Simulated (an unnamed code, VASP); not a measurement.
**SiGe2 in VASP and in the unnamed code**

The input POSCAR:

```
SiGe2
1.0
    0.0000000000      2.9105419685      2.9105419685
    2.9105419685      0.0000000000      2.9105419685
    2.9105419685      2.9105419685      0.0000000000
Si Ge
1 2
Direct
    0.0000000000      0.0000000000      0.0000000000
    0.2500000000      0.2500000000      0.2500000000
    0.7500000000      0.7500000000      0.7500000000
```

File INCAR.step1:

```
PREC = Accurate
ENCUT = 600
ISMEAR = 0
SIGMA = 0.1
LREAL = F
LASPH = T
NELM = 100
GGA = PE
ALGO = Normal
EDIFF = 1E-4
LWAVE = T
LCHARG = F
```

Contents of INCAR.step2:

```
PREC = Accurate
ENCUT = 600
EDIFF = 1E-7
ISMEAR = 0
SIGMA = 0.1
LREAL = F
LASPH = T
NELM = 100
ALGO = Normal
ISIF = 3
LWAVE = F
LCHARG = F
METAGGA = R2SCAN
LMIXTAU = T
IBRION = 2
NSW = 90
EDIFFG = -0.04
ISTART = 1
```

Contents of KPOINTS:

```
regular mesh
0
Gamma
  6 6 6
```

Input for the unnamed code:

```yaml
crystal:
  lattice:
    - [0.0, 2.9105419685, 2.9105419685]
    - [2.9105419685, 0.0, 2.9105419685]
    - [2.9105419685, 2.9105419685, 0.0]
  atoms:
    - { symbol: Si, position: [0.0, 0.0, 0.0] }
    - { symbol: Ge, position: [0.25, 0.25, 0.25] }
    - { symbol: Ge, position: [0.75, 0.75, 0.75] }
basis:
  ecutwfc: 500
kpoints:
  mp_grid: { grid: [6, 6, 6] }
hamiltonian:
  xc: r2scan
scf:
  occupations: { method: gaussian, width: 0.1 }
  lower_state_search: "off"
output:
  forces: true
  stress: true
  eigenvalues: true
relax:
  adjacent_minimum: "off"
  f_tol: 0.04
  max_steps: 70
  cell: { stress_tol: 0.4 }
```

Alike in both runs: task relaxation of cell and atoms; functional r2SCAN; k mesh 6 × 6 × 6; occupations gaussian, width 0.1 eV; no spin polarisation.

|  | VASP | unnamed code |
| --- | --- | --- |
| version | VASP 6.6.1 | unnamed code |
| potentials or method | VASP PAW PBE potentials, release 64 (Si, Ge_d) | scalar-relativistic, plane waves, PAW |
| plane-wave cutoff (eV) | 600 | 500 |
| valence electrons in the cell | 32 | 32 |

```csv
,VASP,unnamed code,unnamed code less VASP
"gap on the k mesh at the Fermi level, each at its own relaxed structure (eV)",none,none,-
relaxed volume (Å³/atom),19.40,19.40,0.000
relaxed length of the cell vector where the two differ most in proportion (Å),4.350,4.350,0.0000
```

VASP's potentials were made for PBE, not for r2SCAN. A gap of «none» marks a metal or a gap that the smearing closes.

Noted on VASP's run: the volume moved by over 15 %.

Time and hardware:

- unnamed code: 17 s of wall time on 1 thread of an AMD EPYC 7R43 (Zen 3), started by `dft run input.yaml --threads 1 --pin off --max-ram 2560MiB --backend cpu --events-out ev --progress --plain --runs-dir out`.

Each run was timed once on a host shared with other jobs, which can slow it. The unnamed code's time covers its whole relaxation, of 5 steps. The unnamed code was a development build.
